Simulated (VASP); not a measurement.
# BN (Fmm2) in VASP: a series of runs

Runs on BN. Level: r2SCAN. Tasks: single point.

Program: VASP 6.6.1. These are calculated values, not measurements. Logs are shortened: lines on timing, memory, paths and dates and some standing lists are left out, and cuts for length are marked.

### 1 The cell of the first run

The structure is orthorhombic, space group Fmm2 (No. 42). The conventional cell has a = 2.577 Å, b = 6.919 Å, c = 4.302 Å, α = 90.00°, β = 90.00°, γ = 90.00°. Within 1.9 Å of B (site symmetry mm2) lie 3 N at 1.44 to 1.47 Å. Within 1.9 Å of N (site symmetry mm2) lie 3 B at 1.44 to 1.47 Å.

### 2 Single point, r2SCAN

File POSCAR:

```
BN
1.0
    2.5766444250      0.0000000000      0.0000000000
    0.0000000000      6.9191743570      0.0000000000
    0.0000000000      0.0000000000      4.3020127816
B N
4 4
Direct
    0.5000000000      0.0000000000      0.5011494845
    0.5000000000      0.5000000000      0.0011494845
    0.0000000000      0.0000000000      0.0011494845
    0.0000000000      0.5000000000      0.5011494845
    0.5000000000      0.0000000000      0.1655505055
    0.5000000000      0.5000000000      0.6655505055
    0.0000000000      0.0000000000      0.6655505055
    0.0000000000      0.5000000000      0.1655505055
```

File INCAR.step1:

```
PREC = Accurate
ENCUT = 660
ISMEAR = 0
SIGMA = 0.02
LREAL = False
LASPH = True
NELM = 120
NBANDS = 26
GGA = PE
ALGO = Normal
EDIFF = 1E-5
LWAVE = True
LCHARG = False
GGA_COMPAT = False
```

File INCAR.step2:

```
PREC = Accurate
ENCUT = 660
EDIFF = 1E-6
ISMEAR = 0
SIGMA = 0.02
LREAL = False
LASPH = True
NELM = 120
ALGO = Normal
ISIF = 2
LWAVE = False
LCHARG = True
METAGGA = R2SCAN
LMIXTAU = True
LELF = True
LVHAR = True
NBANDS = 26
ISTART = 1
GGA_COMPAT = False
```

File KPOINTS:

```
Automatic mesh
0
Gamma
  10 4 6
```

Potentials or basis: VASP PAW PBE potentials, release 64 (B, N).

Command:

```console
> cat potpaw_PBE.64/B/POTCAR potpaw_PBE.64/N/POTCAR > POTCAR
> cp INCAR.step1 INCAR
> mpirun -np 1 vasp_std > vasp.out
> cp INCAR.step2 INCAR
> mpirun -np 1 vasp_std > vasp.out
```

OUTCAR:

```text
PREC = Accurate
   ENCUT = 660
   EDIFF = 1E-6
   ISMEAR = 0
   LREAL = False
   LASPH = True
   NELM = 120
   ISIF = 2
   METAGGA = R2SCAN
   ISTART = 1

 ion  position               nearest neighbor table
   1  0.500  0.000  0.501-   5 1.44   7 1.47   7 1.47
   2  0.500  0.500  0.001-   6 1.44   8 1.47   8 1.47
   3  0.000  0.000  0.001-   7 1.44   5 1.47   5 1.47
   4  0.000  0.500  0.501-   8 1.44   6 1.47   6 1.47
   5  0.500  0.000  0.166-   1 1.44   3 1.47   3 1.47
   6  0.500  0.500  0.666-   2 1.44   4 1.47   4 1.47
   7  0.000  0.000  0.666-   3 1.44   1 1.47   1 1.47
   8  0.000  0.500  0.166-   4 1.44   2 1.47   2 1.47

  LATTYP: Found a simple orthorhombic cell.
 ALAT       =     2.5766444250
 B/A-ratio  =     1.6696183377
 C/A-ratio  =     2.6853431113

  Lattice vectors:

 A1 = (  -2.5766444250,   0.0000000000,   0.0000000000)
 A2 = (   0.0000000000,   0.0000000000,   4.3020127816)
 A3 = (   0.0000000000,   6.9191743570,   0.0000000000)

Analysis of symmetry for initial positions (statically):
=====================================================================
 Subroutine PRICEL returns following result:

  LATTYP: Found a face centered orthorhombic cell.
 ALAT       =     2.5766444250
 B/A-ratio  =     1.6696183377
 C/A-ratio  =     2.6853431113

  Lattice vectors:

 A1 = (   0.0000000000,  -3.4595871785,   2.1510063908)
 A2 = (   1.2883222125,  -3.4595871785,   0.0000000000)
 A3 = (   1.2883222125,   0.0000000000,   2.1510063908)

   4 primitive cells build up your supercell.

 Routine SETGRP: Setting up the symmetry group for a
 simple orthorhombic supercell.

 Subroutine GETGRP returns: Found  4 space group operations
 (whereof  4 operations were pure point group operations)
 out of a pool of  8 trial point group operations.

The static configuration has the point symmetry C_2v.

Analysis of symmetry for dynamics (positions and initial velocities):
=====================================================================
 Subroutine PRICEL returns following result:

  LATTYP: Found a face centered orthorhombic cell.
 ALAT       =     2.5766444250
 B/A-ratio  =     1.6696183377
 C/A-ratio  =     2.6853431113

  Lattice vectors:

 A1 = (   0.0000000000,  -3.4595871785,   2.1510063908)
 A2 = (   1.2883222125,  -3.4595871785,   0.0000000000)
 A3 = (   1.2883222125,   0.0000000000,   2.1510063908)

   4 primitive cells build up your supercell.

 Routine SETGRP: Setting up the symmetry group for a
 simple orthorhombic supercell.

 Subroutine GETGRP returns: Found  4 space group operations
 (whereof  4 operations were pure point group operations)
 out of a pool of  8 trial point group operations.

The dynamic configuration has the point symmetry C_2v.

 Subroutine INISYM returns: Found  4 space group operations
 (whereof  4 operations are pure point group operations),
 and found     4 'primitive' translations

----------------------------------------------------------------------------------------

                                     Primitive cell

  volume of cell :      19.1743

  direct lattice vectors                    reciprocal lattice vectors
     0.000000000 -3.459587179  2.151006391    -0.388101668 -0.144525914  0.232449333
     1.288322213 -3.459587179  0.000000000     0.388101668 -0.144525914 -0.232449333
     1.288322213  0.000000000  2.151006391     0.388101668  0.144525914  0.232449333

  length of vectors
     4.073766309  3.691682214  2.507309837     0.474914031  0.474914031  0.474914031

  position of ions in fractional coordinates (direct lattice)
     0.001149484  0.998850516  0.001149484
     0.665550506  0.334449494  0.665550506

  ion indices of the primitive-cell ions
   primitive index   ion index
                 1           1
                 2           5

----------------------------------------------------------------------------------------

 KPOINTS: Automatic mesh

Automatic generation of k-mesh.
 Grid dimensions read from file:
 generate k-points for:   10    4    6

 Generating k-lattice:

  Cartesian coordinates                     Fractional coordinates (reciprocal lattice)
     0.038810167  0.000000000  0.000000000     0.100000000  0.000000000  0.000000000
     0.000000000  0.036131479  0.000000000     0.000000000  0.250000000  0.000000000
     0.000000000  0.000000000  0.038741555     0.000000000  0.000000000  0.166666667

  Length of vectors
     0.038810167  0.036131479  0.038741555

  Shift w.r.t. Gamma in fractional coordinates (k-lattice)
     0.000000000  0.000000000  0.000000000

 Subroutine IBZKPT returns following result:
 ===========================================

 Found     72 irreducible k-points:

 Following reciprocal coordinates:
            Coordinates               Weight
  0.000000  0.000000  0.000000      1.000000
  0.100000  0.000000  0.000000      2.000000
  0.200000  0.000000  0.000000      2.000000
  0.300000  0.000000  0.000000      2.000000
  0.400000  0.000000  0.000000      2.000000
  0.500000  0.000000  0.000000      1.000000
[... 16 lines left out ...]
  0.400000  0.000000  0.166667      4.000000
  0.500000  0.000000  0.166667      2.000000
 [... further k-points ...]
   k-points           NKPTS =     72   k-points in BZ     NKDIM =     72   number of bands    NBANDS=     26
   number of dos      NEDOS =    301   number of ions     NIONS =      8
   total plane-waves  NPLWV =  51840
   dimension x,y,z NGX =    24 NGY =   60 NGZ =   36
   dimension x,y,z NGXF=    48 NGYF=  120 NGZF=   72
   ions per type =               4   4
   NGX,Y,Z   is equivalent  to a cutoff of  15.48, 14.42, 13.91 a.u.
   NGXF,Y,Z  is equivalent  to a cutoff of  30.97, 28.83, 27.82 a.u.
 SYSTEM =  unknown system
   PREC   = accura    normal or accurate (medium, high low for compatibility)
   ISTART =      1    job   : 0-new  1-cont  2-samecut
   ICHARG =      0    charge: 1-file 2-atom 10-const
   ISPIN  =      1    spin polarized calculation?
   LNONCOLLINEAR =      F non collinear calculations
   LSORBIT =      F    spin-orbit coupling
   LASPH  =      T    aspherical Exc in radial PAW
   ENCUT  =  660.0 eV  48.51 Ry    6.96 a.u.   5.40 14.49  9.01*2*pi/ulx,y,z
   NELM   =    120;   NELMIN=  2; NELMDL=  0     # of ELM steps
   EDIFF  = 0.1E-05   stopping-criterion for ELM
   LREAL  =      F    real-space projection
   EDIFFG = 0.1E-04   stopping-criterion for IOM
   NSW    =      0    number of steps for IOM
   IBRION =     -1    ionic relax: 0-MD 1-quasi-New 2-CG
   NFREE  =      0    steps in history (QN), initial steepest desc. (CG)
   ISIF   =      2    stress and relaxation
   ISYM   =      2    0-nonsym 1-usesym 2-fastsym
   POTIM  = 0.5000    time-step for ionic-motion
   TEBEG  =    0.0;   TEEND  =   0.0 temperature during run
   PSTRESS=    0.0 pullay stress
   NELECT =      32.0000    total number of electrons
   NUPDOWN=      -1.0000    fix difference up-down
   EMIN   =  10.00;   EMAX   =-10.00  energy-range for DOS
   EFERMI =   0.00;   METHOD = LEGACY
   ISMEAR =     0;   SIGMA  =   0.02  broadening in eV -4-tet -1-fermi 0-gaus
   EFERMI_NEDOS =   21; number of points for ismear=-14 and -15
   IALGO  =     38    algorithm
   IMIX   =      4    mixing-type and parameters
     AMIX     =   0.40;   BMIX     =  1.00
     AMIX_MAG =   1.60;   BMIX_MAG =  1.00
  volume/ion in A,a.u.               =       9.59        64.70
  Fermi-wavevector in a.u.,A,eV,Ry     =   1.223295  2.311693 20.360460  1.496452
  Thomas-Fermi vector in A             =   2.358411
   LORBIT       =      0    0 simple, 1 ext, 2 COOP (PROOUT), +10 PAW based schemes
   METAGGA = R2SCAN    functional components
   LHFCALC =     F    Hartree Fock is set to
   AEXX    =    0.0000 exact exchange contribution
   IVDW    =     0    specifies the selected vdW correction
   LEPSILON=     F    determine dielectric tensor
   LRPA    =     F    only Hartree local field effects (RPA)
 non-spin polarized calculation
 Gauss-broadening in eV      SIGMA  =   0.02
  energy-cutoff  :      660.00
  volume of cell :       76.70
 maximum number of plane-waves:      2981
 NGX is ok and might be reduce to    24

 number of electron      32.0000001 magnetization

 Free energy of the ion-electron system (eV)
  ---------------------------------------------------
  ext. energy  EPLUGINS =         0.00000000
  ---------------------------------------------------
  free energy    TOTEN  =       -77.03431971 eV

  energy without entropy =      -77.03431971  energy(sigma->0) =      -77.03431971

 E-fermi :   1.8816     XC(G=0): -10.3957

 val. band max:        1.7494050669   @ k =   0.3000   0.0000   0.0000
 cond. band min:       6.1037672120   @ k =   0.0000   0.0000   0.0000
 fundamental gap:      4.3543621451
 Fermi energy:         1.8816434703

 k-point     1 :       0.0000    0.0000    0.0000
  band No.  band energies     occupation
      1     -17.0108      2.00000
      2     -16.7993      2.00000
      3     -13.6948      2.00000
      4     -13.5835      2.00000
      5      -7.5381      2.00000
      6      -7.3342      2.00000
[... 18 lines left out ...]
     25      13.4963      0.00000
     26      13.7860      0.00000

 k-point     2 :       0.1000    0.0000    0.0000
  band No.  band energies     occupation
      1     -16.8685      2.00000
      2     -16.6606      2.00000
      3     -13.6154      2.00000
      4     -13.5095      2.00000
      5      -7.4161      2.00000
      6      -7.2177      2.00000
[... 18 lines left out ...]
     25      14.0692      0.00000
     26      14.4920      0.00000

 k-point     3 :       0.2000    0.0000    0.0000
  band No.  band energies     occupation
      1     -16.4501      2.00000
      2     -16.2540      2.00000
      3     -13.4218      2.00000
      4     -13.3346      2.00000
      5      -7.0561      2.00000
      6      -6.8760      2.00000
[... 572 lines left out ...]
 k-point    23 :       0.4000    0.0000    0.1667
  band No.  band energies     occupation
      1     -14.8496      2.00000
      2     -14.7133      2.00000
      3     -13.5139      2.00000
      4     -13.5094      2.00000
      5      -6.9877      2.00000
      6      -6.9832      2.00000
[... 18 lines left out ...]
     25      14.6898      0.00000
     26      15.1572      0.00000

 k-point    24 :       0.5000    0.0000    0.1667
  band No.  band energies     occupation
      1     -14.0419      2.00000
      2     -14.0419      2.00000
      3     -13.9611      2.00000
      4     -13.9611      2.00000
      5      -6.6800      2.00000
      6      -6.6800      2.00000
[... 18 lines left out ...]
     25      15.7593      0.00000
     26      15.7593      0.00000

 [... further k-points ...]
[... 5 lines left out ...]
  --------------------------------------------------------------------------------------
  -------------------------------------------------------------------------------------
  Total      -10.8353662     -0.0813152      0.3096584      0.0000000      0.0000000      0.0000000
  in kB     -226.3464648     -1.6986418      6.4686407      0.0000000      0.0000000      0.0000000
  external PRESSURE =     -73.8588219 kB  Pullay stress =       0.0000000 kB

 VOLUME and BASIS-vectors are now :
 -----------------------------------------------------------------------------
  energy-cutoff  :      660.00
  volume of cell :       76.70
      direct lattice vectors                 reciprocal lattice vectors
     2.576644425  0.000000000  0.000000000     0.388101668  0.000000000  0.000000000
     0.000000000  6.919174357  0.000000000     0.000000000  0.144525914  0.000000000
     0.000000000  0.000000000  4.302012782     0.000000000  0.000000000  0.232449333

 POSITION                                       TOTAL-FORCE (eV/Angst)
 -----------------------------------------------------------------------------------
      1.28832      0.00000      2.15595        -0.000000     -0.000000      0.003327
      1.28832      3.45959      0.00495         0.000000     -0.000000      0.003327
      0.00000      0.00000      0.00495         0.000000     -0.000000      0.003327
      0.00000      3.45959      2.15595         0.000000     -0.000000      0.003327
      1.28832      0.00000      0.71220        -0.000000     -0.000000     -0.003327
      1.28832      3.45959      2.86321        -0.000000     -0.000000     -0.003327
      0.00000      0.00000      2.86321        -0.000000     -0.000000     -0.003327
      0.00000      3.45959      0.71220         0.000000      0.000000     -0.003327
 -----------------------------------------------------------------------------------
    total drift:                                0.000000      0.000000     -0.001070

  FREE ENERGIE OF THE ION-ELECTRON SYSTEM (eV)
  ---------------------------------------------------
  free  energy   TOTEN  =       -77.0343197068 eV

  energy  without entropy=      -77.0343197068  energy(sigma->0) =      -77.03431971
```

It took 23 min on 1 thread of Oxide Virtual Turin-like, shared host; peak memory 0.29 GiB.

Results:

* Free energy: -77.0343 eV
* Pressure: -7.4 GPa
* Largest force: 0.003 eV/Å
* Band gap on the k mesh: 4.35 eV

Forces in eV/Å, atoms in the order of the input:
```
B    0.000  0.000  0.003
B    0.000  0.000  0.003
B    0.000  0.000  0.003
B    0.000  0.000  0.003
N    0.000  0.000 -0.003
N    0.000  0.000 -0.003
N    0.000  0.000 -0.003
N    0.000  0.000 -0.003
```

Levels at points of the mesh, in eV from the valence-band top:
```tsv
k point	band 14	band 15	band 16	band 17	band 18	band 19
(0.00, 0.00, 0.00)	-1.38	-1.36	-0.35	4.35	5.16	6.50
(0.50, 0.00, 0.00)	-1.87	-0.91	-0.91	6.04	6.04	6.43
(0.00, 0.50, 0.00)	-1.38	-0.88	-0.88	5.25	5.25	7.38
(0.50, 0.50, 0.00)	-1.39	-1.39	-1.39	6.11	6.11	6.11
(0.00, 0.00, 0.50)	-3.50	-2.90	-2.90	7.04	7.04	8.76
(0.50, 0.00, 0.50)	-1.21	-1.21	-1.21	5.24	5.24	5.24
(0.00, 0.50, 0.50)	-3.52	-3.52	-3.52	8.28	8.28	8.28
(0.50, 0.50, 0.50)	-1.16	-1.16	-1.16	5.00	5.00	5.00
```

Caveat: the stress differs along the axes, from -23 to 1 GPa; the PAW data sets were made with another functional, which shifts forces and pressure a little. A k mesh can miss the band edges.

### 3 Single point, r2SCAN (uniaxial strain along a: +4.5 %)

POSCAR: that of step 2 with these lines changed.

```diff
@@ -2,5 +2,5 @@
 1.0
-    2.5766444250      0.0000000000      0.0000000000
-    0.0000000000      6.9191743570      0.0000000000
-    0.0000000000      0.0000000000      4.3020127816
+    2.6141683730      0.0000000000      0.0000000000
+    0.0000000000      6.8864993385      0.0000000000
+    0.0000000000      0.0000000000      4.2801967277
 B N
```

File INCAR.step1:

```
SYSTEM = BN
  PREC = Accurate
  ENCUT = 660
  ISMEAR = 0
  SIGMA = 0.02
  LREAL = .FALSE.
  LASPH = .TRUE.
  NELM = 120
  NBANDS = 26
  GGA = PE
  ALGO = Normal
  EDIFF = 1E-5
  LWAVE = .TRUE.
  LCHARG = .FALSE.
  GGA_COMPAT = .FALSE.
```

File INCAR.step2:

```
SYSTEM = BN
  PREC = Accurate
  ENCUT = 660
  EDIFF = 1E-6
  ISMEAR = 0
  SIGMA = 0.02
  LREAL = .FALSE.
  LASPH = .TRUE.
  NELM = 120
  ALGO = Normal
  ISIF = 2
  LWAVE = .FALSE.
  LCHARG = .FALSE.
  METAGGA = R2SCAN
  LMIXTAU = .TRUE.
  NBANDS = 26
  ISTART = 1
  GGA_COMPAT = .FALSE.
```

File KPOINTS:

```
regular mesh
0
G
  10 4 6
  0 0 0
```

Potentials or basis: VASP PAW PBE potentials, release 64 (B, N).

Command:

```console
> cat potpaw_PBE.64/B/POTCAR potpaw_PBE.64/N/POTCAR > POTCAR
> cp INCAR.step1 INCAR
> mpirun -np 1 vasp_std > vasp.out
> cp INCAR.step2 INCAR
> mpirun -np 1 vasp_std > vasp.out
```

It took 21 min on 1 thread of Oxide Virtual Turin-like, shared host; peak memory 0.29 GiB.

It converged, with:

| Item | Value |
| --- | --- |
| Free energy | -76.8367 eV |
| Pressure | -10.1 GPa |
| Largest force | 0.184 eV/Å |
| Band gap on the k mesh | 4.33 eV |

Forces in eV/Å, atoms in the order of the input:
```
B    0.000  0.000  0.184
B    0.000  0.000  0.184
B    0.000  0.000  0.184
B    0.000  0.000  0.184
N    0.000  0.000 -0.184
N    0.000  0.000 -0.184
N    0.000  0.000 -0.184
N    0.000  0.000 -0.184
```

Stress tensor (GPa, compression positive):
```
-33.14   0.00   0.00
  0.00  -0.14   0.00
  0.00   0.00   2.93
```

Levels at points of the mesh, in eV from the valence-band top:
| k point | band 14 | band 15 | band 16 | band 17 | band 18 | band 19 |
| --- | --- | --- | --- | --- | --- | --- |
| (0.00, 0.00, 0.00) | -1.41 | -1.28 | -0.25 | 4.32 | 5.14 | 6.44 |
| (0.50, 0.00, 0.00) | -1.98 | -0.97 | -0.97 | 5.98 | 5.98 | 6.40 |
| (0.00, 0.50, 0.00) | -1.41 | -0.79 | -0.79 | 5.21 | 5.21 | 7.36 |
| (0.50, 0.50, 0.00) | -1.48 | -1.48 | -1.48 | 6.07 | 6.07 | 6.07 |
| (0.00, 0.00, 0.50) | -3.63 | -2.83 | -2.83 | 6.96 | 6.96 | 8.71 |
| (0.50, 0.00, 0.50) | -1.29 | -1.29 | -1.29 | 5.17 | 5.17 | 5.17 |
| (0.00, 0.50, 0.50) | -3.66 | -3.66 | -3.66 | 8.19 | 8.19 | 8.19 |
| (0.50, 0.50, 0.50) | -1.24 | -1.24 | -1.24 | 4.91 | 4.91 | 4.91 |

Caveat: the cell differs from its parent crystal (uniaxial strain along a: +4.5 %); the stress differs along the axes, from -33 to 3 GPa; the PAW data sets were made with another functional, which shifts forces and pressure a little.

(Part 1 of 2 ends here.)
